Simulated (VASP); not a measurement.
# Ga8As7 (P1) in VASP: single point with PBE

Aim: the single point of Ga8As7 with PBE.

Program: VASP 6.6.1. These are calculated values, not measurements. Logs are shortened: lines on timing, memory, paths and dates and some standing lists are left out, and cuts for length are marked.

**1. The cell of the first run**

The typed cell holds 15 atoms: a = 8.160 Å, b = 8.081 Å, c = 8.081 Å, α = 59.31°, β = 59.67°, γ = 59.67°.

**2. Single point, PBE (atoms taken out)**

Contents of INCAR:

```
SYSTEM = Ga8As7
PREC = Accurate
ENCUT = 520
EDIFF = 1E-6
ISMEAR = 0
SIGMA = 0.1
LREAL = Auto
LASPH = .True.
NELM = 80
ALGO = Fast
ISIF = 2
LWAVE = .False.
LCHARG = .False.
GGA = PE
NBANDS = 82
KPAR = 4
```

Contents of KPOINTS:

```
regular mesh
0
Gamma
  5 5 5
  0 0 0
```

Contents of POSCAR:

```
Ga8As7
1.0
   -5.7702160000     -5.7698150000      0.0005950000
   -0.0576320000     -5.7119910000      5.7154610000
   -5.7124520000     -0.0576300000      5.7154240000
Ga As
8 7
Direct
    0.0030766645      0.0120180798      0.5113418491
    0.4735342140      0.0128286133      0.5123866288
    0.0123168914      0.5378151977      0.4363535143
    0.4937429947      0.4972466729      0.5149354389
    0.0123180860      0.9369385554      0.0373070383
    0.4940454268      0.0152965327      0.9962464278
    0.9826324660      0.4841422419      0.9837376753
    0.5498697359      0.4833848008      0.9833356794
    0.1222788542      0.1159931561      0.1341879780
    0.6261771626      0.1158019411      0.1348509372
    0.6160674189      0.6332403212      0.1328260239
    0.1038865541      0.1459309617      0.6454875843
    0.6268287010      0.1239715868      0.6230350793
    0.1220272523      0.6348038846      0.6155921039
    0.6261263452      0.6352628821      0.6157504076
```

Potentials or basis: VASP PAW PBE potentials, release 64 (Ga_d, As).

The run is started by

```console
$ cat potpaw_PBE.64/Ga_d/POTCAR potpaw_PBE.64/As/POTCAR > POTCAR
$ mpirun -np 4 vasp_std > vasp.out
```

OUTCAR:

```text
SYSTEM = Ga8As7
   PREC = Accurate
   ENCUT = 520
   EDIFF = 1E-6
   ISMEAR = 0
   LREAL = Auto
   LASPH = .True.
   NELM = 80
   ISIF = 2
   GGA = PE

 ion  position               nearest neighbor table
   1  0.003  0.012  0.511-  12 2.45   9 2.48  14 2.48  13 2.51
   2  0.474  0.013  0.512-  12 2.46  10 2.48  15 2.48  13 2.50
   3  0.012  0.538  0.436-  14 2.59  15 2.59  12 2.62
   4  0.494  0.497  0.515-  13 2.45  15 2.47  14 2.47  11 2.50
   5  0.012  0.937  0.037-   9 2.59  10 2.59  12 2.62
   6  0.494  0.015  0.996-  13 2.45  10 2.47   9 2.47  11 2.50
   7  0.983  0.484  0.984-  14 2.43   9 2.43  11 2.46
   8  0.550  0.483  0.983-  10 2.43  15 2.43  11 2.46
   9  0.122  0.116  0.134-   7 2.43   6 2.47   1 2.48   5 2.59
  10  0.626  0.116  0.135-   8 2.43   6 2.47   2 2.48   5 2.59
  11  0.616  0.633  0.133-   8 2.46   7 2.46   6 2.50   4 2.50
  12  0.104  0.146  0.645-   1 2.45   2 2.46   5 2.62   3 2.62
  13  0.627  0.124  0.623-   6 2.45   4 2.45   2 2.50   1 2.51
  14  0.122  0.635  0.616-   7 2.43   4 2.47   1 2.48   3 2.59
  15  0.626  0.635  0.616-   8 2.43   4 2.47   2 2.48   3 2.59

  LATTYP: Found a triclinic cell.
 ALAT       =     8.0809343871
 B/A-ratio  =     1.4144762790
 C/A-ratio  =     1.0097884491
 COS(alpha) =     0.0000527493
 COS(beta)  =     0.5049688061
 COS(gamma) =     0.7072643803

  Lattice vectors:

 A1 = (   5.7124520000,   0.0576300000,  -5.7154240000)
 A2 = (  -0.0001320000,  -0.0001940000, -11.4302900000)
 A3 = (   5.7702160000,   5.7698150000,  -0.0005950000)

Analysis of symmetry for initial positions (statically):
=====================================================================
 Subroutine PRICEL returns:
 Original cell was already a primitive cell.

 Routine SETGRP: Setting up the symmetry group for a
 triclinic supercell.

 Subroutine GETGRP returns: Found  1 space group operations
 (whereof  1 operations were pure point group operations)
 out of a pool of  2 trial point group operations.

The static configuration has the point symmetry C_1 .

Analysis of symmetry for dynamics (positions and initial velocities):
=====================================================================
 Subroutine PRICEL returns:
 Original cell was already a primitive cell.

 Routine SETGRP: Setting up the symmetry group for a
 triclinic supercell.

 Subroutine GETGRP returns: Found  1 space group operations
[... 146 lines left out ...]
   IALGO  =     68    algorithm
   IMIX   =      4    mixing-type and parameters
     AMIX     =   0.40;   BMIX     =  1.00
     AMIX_MAG =   1.60;   BMIX_MAG =  1.00
  volume/ion in A,a.u.               =      24.86       167.78
  Fermi-wavevector in a.u.,A,eV,Ry     =   1.178152  2.226384 18.885458  1.388042
  Thomas-Fermi vector in A             =   2.314486
   LORBIT       =      0    0 simple, 1 ext, 2 COOP (PROOUT), +10 PAW based schemes
   GGA     = PE    functional components
   LHFCALC =     F    Hartree Fock is set to
   AEXX    =    0.0000 exact exchange contribution
   IVDW    =     0    specifies the selected vdW correction
   LEPSILON=     F    determine dielectric tensor
   LRPA    =     F    only Hartree local field effects (RPA)
 non-spin polarized calculation
 RMM-DIIS sequential band-by-band and
 Gauss-broadening in eV      SIGMA  =   0.10
  energy-cutoff  :      520.00
  volume of cell :      372.94
 maximum number of plane-waves:     10067
 NGX is ok and might be reduce to    64

 number of electron     139.0000012 magnetization

 Free energy of the ion-electron system (eV)
  ---------------------------------------------------
  ext. energy  EPLUGINS =         0.00000000
  ---------------------------------------------------
  free energy    TOTEN  =       -58.98916304 eV

  energy without entropy =      -58.98200142  energy(sigma->0) =      -58.98558223

 E-fermi :   3.5712     XC(G=0):  -9.1900

 val. band max:        3.5578295304   @ k =  -0.0000   0.4000   0.4000
 cond. band min:       3.6489389367   @ k =   0.4000   0.4000   0.4000
 fundamental gap:      0.0911094062
 Fermi energy:         3.5711882633

 k-point     1 :       0.0000    0.0000    0.0000
  band No.  band energies     occupation
      1     -11.8616      2.00000
      2     -11.8470      2.00000
      3     -11.8335      2.00000
      4     -11.8105      2.00000
      5     -11.8019      2.00000
      6     -11.7759      2.00000
[... 2005 lines left out ...]
     80       6.3721      0.00000
     81       7.1606      0.00000

 [... further k-points ...]

 [bands above 81 left out]

------------------------ aborting loop because EDIFF is reached ----------------------------------------

  FORCE on cell =-STRESS in cart. coord.  units (eV):
  Direction    XX          YY          ZZ          XY          YZ          ZX
  --------------------------------------------------------------------------------------
  -------------------------------------------------------------------------------------
  Total       -0.1289722     -0.1236021      0.5503706      0.2558388     -0.0444952     -0.0474481
  in kB       -0.5540785     -0.5310079      2.3644517      1.0991109     -0.1911561     -0.2038421
  external PRESSURE =       0.4264551 kB  Pullay stress =       0.0000000 kB

 VOLUME and BASIS-vectors are now :
 -----------------------------------------------------------------------------
  energy-cutoff  :      520.00
  volume of cell :      372.94
      direct lattice vectors                 reciprocal lattice vectors
    -5.770216000 -5.769815000  0.000595000    -0.086655587 -0.086663194 -0.087484373
    -0.057632000 -5.711991000  5.715461000     0.088424885 -0.088422008  0.087487324
    -5.712452000 -0.057630000  5.715424000    -0.088416436  0.088431603  0.087486364

 POSITION                                       TOTAL-FORCE (eV/Angst)
 -----------------------------------------------------------------------------------
     -2.93946     -0.11587      2.99123         0.046692      0.050041     -0.040653
     -5.66012     -2.83501      3.00211        -0.009911     -0.008097     -0.049997
     -2.59471     -3.16821      5.56781         0.044175     -0.037319      0.010189
     -5.81921     -5.71875      5.78536         0.043816     -0.010830     -0.022298
     -0.33819     -5.42501      5.56827        -0.038378      0.045260      0.008561
     -8.54264     -2.99534      5.78169        -0.013726      0.046714     -0.016468
    -11.31746     -8.49172      8.39016        -0.030596     -0.030429      0.055938
     -8.81798     -5.99041      8.38327         0.040074      0.038450      0.045906
     -1.47880     -1.37581      1.42997         0.027489      0.031859     -0.019731
     -4.39018     -4.28216      1.43296        -0.060135     -0.036099     -0.006904
     -4.35010     -7.17931      4.37878        -0.019445     -0.020038      0.025068
     -4.29517     -1.47016      4.52336        -0.017128     -0.020246      0.038453
     -7.18314     -4.36072      4.26984        -0.014840     -0.010235      0.002281
     -4.25725     -4.36555      7.14664         0.034850      0.025078     -0.022028
     -7.16694     -7.27673      7.15047        -0.032937     -0.064110     -0.008317
 -----------------------------------------------------------------------------------
    total drift:                               -0.007594     -0.003186     -0.008722

  FREE ENERGIE OF THE ION-ELECTRON SYSTEM (eV)
  ---------------------------------------------------
  free  energy   TOTEN  =       -58.9891630435 eV

  energy  without entropy=      -58.9820014227  energy(sigma->0) =      -58.98558223
```

It took 14 min on 4 MPI ranks of Oxide Virtual Turin-like, shared host; peak memory 1.3 GiB.

What came out:

```
Free energy            : -58.9892 eV
Pressure               : 0.0 GPa
Largest force          : 0.080 eV/Å
Band gap on the k mesh : zero (an odd number of electrons rules out a gap without spin polarisation)
```

Forces on the atoms (eV/Å):
```
Ga   0.047  0.050 -0.041
Ga  -0.010 -0.008 -0.050
Ga   0.044 -0.037  0.010
Ga   0.044 -0.011 -0.022
Ga  -0.038  0.045  0.009
Ga  -0.014  0.047 -0.016
Ga  -0.031 -0.030  0.056
Ga   0.040  0.038  0.046
As   0.027  0.032 -0.020
As  -0.060 -0.036 -0.007
As  -0.019 -0.020  0.025
As  -0.017 -0.020  0.038
As  -0.015 -0.010  0.002
As   0.035  0.025 -0.022
As  -0.033 -0.064 -0.008
```

Stress tensor (GPa, compression positive):
```
-0.06  0.11 -0.02
 0.11 -0.05 -0.02
-0.02 -0.02  0.24
```

Levels at points of the mesh, in eV from the Fermi level:
```tsv
k point	band 67	band 68	band 69	band 70	band 71	band 72	band 73	band 74
(0.00, 0.00, 0.00)	-0.80	-0.74	-0.72	-0.04	0.43	0.52	0.54	0.93
```

Caveat: the cell differs from its parent crystal (atoms taken out); an odd number of electrons without spin polarisation forces a metal; a magnetic or distorted state may lie lower.

The gap in the log of VASP goes by the Fermi energy; the results here count the filled bands.